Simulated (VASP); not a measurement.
Wanted: the native input for a VASP 6.6.1 run.

```
Task                   : relaxation of the atoms
Functional             : PBE
Potentials or basis    : VASP PAW PBE potentials, release 64 (F)
Cutoff                 : 520 eV
k mesh                 : 1 × 1 × 1
Occupations            : fermi-dirac, width 0.01 eV
Spin                   : no spin polarisation
Dipole correction      : no
Further INCAR settings : ALGO = Normal; EDIFF = 1e-07; IBRION = 2; EDIFFG = -0.003; NSW = 100
```

The structure of F2 lies in POSCAR:

```
F
1.0
    9.0000000000      0.0000000000      0.0000000000
    0.0000000000      9.2000000000      0.0000000000
    0.0000000000      0.0000000000     10.4000000000
F
2
Direct
    0.5000000000      0.5000000000      0.4317307700
    0.5000000000      0.5000000000      0.5682692300
```

These files were run (other wordings do the same):

INCAR

```
PREC = Accurate
ENCUT = 520
EDIFF = 1E-7
ISMEAR = -1
SIGMA = 0.01
LREAL = False
LASPH = True
NELM = 120
ALGO = Normal
ISIF = 2
LWAVE = False
LCHARG = False
GGA = PE
IBRION = 2
NSW = 100
EDIFFG = -0.003
GGA_COMPAT = False
NELMIN = 4
```

KPOINTS

```
regular mesh
0
Gamma
  1 1 1
```

Potentials or basis: VASP PAW PBE potentials, release 64 (F).

Command:

```bash
$ cat potpaw_PBE.64/F/POTCAR > POTCAR
$ mpirun -np 1 vasp_gam > vasp.out
```

Results of the run:

```
Energy gained by relaxing : 0.2 meV/atom
Ionic steps               : 3
```

It used 170 s of CPU time on 1 thread of Intel Xeon 8481C (shared host).
